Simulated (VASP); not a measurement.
# WSeS in VASP: single point with PBEsol+D3(BJ)

Aim: the single point of WSeS with PBEsol+D3(BJ).

All numbers are computed with VASP 6.6.1; they aren't measurements. Logs are shortened: lines on timing, memory, paths and dates and some standing lists are left out, and cuts for length are marked.

## 1. The cell of the first run

The cell holds a slab with vacuum, 3 atoms: a = 3.180 Å, b = 3.180 Å, c = 21.400 Å, α = 90.00°, β = 90.00°, γ = 120.00°.

## 2. Single point, PBEsol+D3(BJ)

File INCAR:

```
PREC = Accurate
ENCUT = 400
EDIFF = 1E-6
ISMEAR = 0
SIGMA = 0.04
LREAL = F
LASPH = T
NELM = 120
ALGO = Normal
ISIF = 2
LWAVE = F
LCHARG = T
LDIPOL = T
IDIPOL = 3
DIPOL = 0.5 0.5 0.426
GGA = PS
IVDW = 12
LELF = T
LVHAR = T
LVACPOTAV = T
NBANDS = 20
GGA_COMPAT = F
NELMDL = -8
```

File KPOINTS:

```
regular mesh
0
Gamma
  12 12 1
```

File POSCAR:

```
WSeS
1.0
    3.1800180724      0.0000000000      0.0000000000
   -1.5900090362      2.7539764352      0.0000000000
    0.0000000000      0.0000000000     21.4000000000
S W Se
1 1 1
Direct
    0.6666666667      0.3333333333      0.3517784986
    0.3333333333      0.6666666667      0.4237354990
    0.6666666667      0.3333333333      0.5038804425
```

Potentials or basis: VASP PAW PBE potentials, release 64 (S, W_sv, Se).

Started as:

```console
cat potpaw_PBE.64/S/POTCAR potpaw_PBE.64/W_sv/POTCAR potpaw_PBE.64/Se/POTCAR > POTCAR
mpirun -np 1 vasp_std > vasp.out
```

OUTCAR:

```text
PREC = Accurate
   ENCUT = 400
   EDIFF = 1E-6
   ISMEAR = 0
   LREAL = F
   LASPH = T
   NELM = 120
   ISIF = 2
   GGA = PS
   IVDW = 12
   NELMDL = -8
 IVDW          = 12

 ion  position               nearest neighbor table
   1  0.667  0.333  0.352-   2 2.40   2 2.40   2 2.40
   2  0.333  0.667  0.424-   1 2.40   1 2.40   1 2.40   3 2.51   3 2.51   3 2.51
   3  0.667  0.333  0.504-   2 2.51   2 2.51   2 2.51

  LATTYP: Found a hexagonal cell.
 ALAT       =     3.1800180724
 C/A-ratio  =     6.7295215036

  Lattice vectors:

 A1 = (   3.1800180724,   0.0000000000,   0.0000000000)
 A2 = (  -1.5900090362,   2.7539764352,   0.0000000000)
 A3 = (   0.0000000000,   0.0000000000,  21.4000000000)

Analysis of symmetry for initial positions (statically):
=====================================================================
 Subroutine PRICEL returns:
 Original cell was already a primitive cell.

 Routine SETGRP: Setting up the symmetry group for a
 hexagonal supercell.

 Subroutine GETGRP returns: Found  6 space group operations
 (whereof  6 operations were pure point group operations)
 out of a pool of 24 trial point group operations.

The static configuration has the point symmetry C_3v.

Analysis of symmetry for dynamics (positions and initial velocities):
=====================================================================
 Subroutine PRICEL returns:
 Original cell was already a primitive cell.

 Routine SETGRP: Setting up the symmetry group for a
 hexagonal supercell.

 Subroutine GETGRP returns: Found  6 space group operations
 (whereof  6 operations were pure point group operations)
 out of a pool of 24 trial point group operations.

The dynamic configuration has the point symmetry C_3v.

 Subroutine INISYM returns: Found  6 space group operations
 (whereof  6 operations are pure point group operations),
 and found     1 'primitive' translations

----------------------------------------------------------------------------------------

                                     Primitive cell

  volume of cell :     187.4147

  direct lattice vectors                    reciprocal lattice vectors
     3.180018072  0.000000000  0.000000000     0.314463622  0.181555657  0.000000000
    -1.590009036  2.753976435  0.000000000     0.000000000  0.363111313  0.000000000
[... 81 lines left out ...]
   EDIFF  = 0.1E-05   stopping-criterion for ELM
   LREAL  =      F    real-space projection
   EDIFFG = 0.1E-04   stopping-criterion for IOM
   NSW    =      0    number of steps for IOM
   IBRION =     -1    ionic relax: 0-MD 1-quasi-New 2-CG
   NFREE  =      0    steps in history (QN), initial steepest desc. (CG)
   ISIF   =      2    stress and relaxation
   ISYM   =      2    0-nonsym 1-usesym 2-fastsym
   POTIM  = 0.5000    time-step for ionic-motion
   TEBEG  =    0.0;   TEEND  =   0.0 temperature during run
   PSTRESS=    0.0 pullay stress
   NELECT =      26.0000    total number of electrons
   NUPDOWN=      -1.0000    fix difference up-down
   EMIN   =  10.00;   EMAX   =-10.00  energy-range for DOS
   EFERMI =   0.00;   METHOD = LEGACY
   ISMEAR =     0;   SIGMA  =   0.04  broadening in eV -4-tet -1-fermi 0-gaus
   EFERMI_NEDOS =   21; number of points for ismear=-14 and -15
   IALGO  =     38    algorithm
   IMIX   =      4    mixing-type and parameters
     AMIX     =   0.40;   BMIX     =  1.00
     AMIX_MAG =   1.60;   BMIX_MAG =  1.00
  volume/ion in A,a.u.               =      62.47       421.58
  Fermi-wavevector in a.u.,A,eV,Ry     =   0.847484  1.601512  9.772097  0.718229
  Thomas-Fermi vector in A             =   1.962997
   LORBIT       =      0    0 simple, 1 ext, 2 COOP (PROOUT), +10 PAW based schemes
   GGA     = PS    functional components
   LHFCALC =     F    Hartree Fock is set to
   AEXX    =    0.0000 exact exchange contribution
   IVDW    =    12    specifies the selected vdW correction
   LEPSILON=     F    determine dielectric tensor
   LRPA    =     F    only Hartree local field effects (RPA)
 non-spin polarized calculation
 Gauss-broadening in eV      SIGMA  =   0.04
  energy-cutoff  :      400.00
  volume of cell :      187.41
 maximum number of plane-waves:      3433
 NGX is ok and might be reduce to    24
   NGX = 11   NGY = 11   NGZ = 69

 number of electron      25.9999998 magnetization

 dipolmoment           0.000000      0.000000     -0.033229 electrons x Angstroem

 Free energy of the ion-electron system (eV)
  ---------------------------------------------------
  ext. energy  EPLUGINS =         0.00000000
  ---------------------------------------------------
  free energy    TOTEN  =       -24.20486687 eV

  energy without entropy =      -24.20486687  energy(sigma->0) =      -24.20486687

 E-fermi :  -1.5652     XC(G=0):  -3.7759

 val. band max:       -1.8813720708   @ k =   0.3333   0.3333   0.0000
 cond. band min:      -0.0909192144   @ k =   0.1667   0.1667   0.0000
 fundamental gap:      1.7904528563
 Fermi energy:        -1.5652079554

 k-point     1 :       0.0000    0.0000    0.0000
  band No.  band energies     occupation
      1     -75.7390      2.00000
      2     -40.0350      2.00000
      3     -39.8296      2.00000
      4     -39.8296      2.00000
      5     -16.8956      2.00000
      6     -15.3211      2.00000
[... 426 lines left out ...]
     19       5.1022      0.00000
     20       7.2991      0.00000

------------------------ aborting loop because EDIFF is reached ----------------------------------------

 Edisp (eV)   -0.81864

 E8    (eV) :    -0.5616

  FORCE on cell =-STRESS in cart. coord.  units (eV):
  Direction    XX          YY          ZZ          XY          YZ          ZX
  --------------------------------------------------------------------------------------
  -------------------------------------------------------------------------------------
  Total       0.11309     0.11309     0.08755    -0.00000    -0.00000     0.00000
  in kB       0.96681     0.96681     0.74842    -0.00000    -0.00000     0.00000
  external pressure =        0.89 kB  Pullay stress =        0.00 kB

 VOLUME and BASIS-vectors are now :
 -----------------------------------------------------------------------------
  energy-cutoff  :      400.00
  volume of cell :      187.41
      direct lattice vectors                 reciprocal lattice vectors
     3.180018072  0.000000000  0.000000000     0.314463622  0.181555657  0.000000000
    -1.590009036  2.753976435  0.000000000     0.000000000  0.363111313  0.000000000
     0.000000000  0.000000000 21.400000000     0.000000000  0.000000000  0.046728972

 POSITION                                       TOTAL-FORCE (eV/Angst)
 -----------------------------------------------------------------------------------
      1.59001      0.91799      7.52806        -0.000000     -0.000000     -0.035948
     -0.00000      1.83598      9.06794        -0.000000      0.000000     -0.001565
      1.59001      0.91799     10.78304         0.000000     -0.000000      0.037514
 -----------------------------------------------------------------------------------
    total drift:                                0.000000     -0.000000     -0.000004

  FREE ENERGIE OF THE ION-ELECTRON SYSTEM (eV)
  ---------------------------------------------------
  free  energy   TOTEN  =       -25.0235028680 eV

  energy  without entropy=      -25.0235028680  energy(sigma->0) =      -25.02350287

 vacuum level on the upper side and lower side of the slab         3.193         3.880
```

stdout:

```text
POSCAR found type information on POSCAR S W Se
 POSCAR found :  3 types and       3 ions
 scaLAPACK will be used
 -----------------------------------------------------------------------------
|                                                                             |
[... 23 lines left out ...]
|     field-free region was found. Please increase the size of  your cell     |
|     in the dimension of the dipole correction to obtain accurate            |
|     workfunction values.                                                    |
|                                                                             |
 -----------------------------------------------------------------------------
```

Wall time 58 s (1 thread of Intel Xeon 8481C, shared host); peak memory 0.29 GiB.

Results:

- Free energy: -25.0235 eV
- Largest force: 0.038 eV/Å
- Band gap on the k mesh: 1.79 eV (least direct gap 1.95 eV)
- Dispersion energy per atom: -0.273 eV

Forces in eV/Å, atoms in the order of the input:
```
S    0.000  0.000 -0.036
W    0.000  0.000 -0.002
Se   0.000  0.000  0.038
```

Caveat: the PAW data sets were made with another functional, which shifts forces and pressure a little; spin-orbit coupling is left out, which moves the levels of the heavy elements.
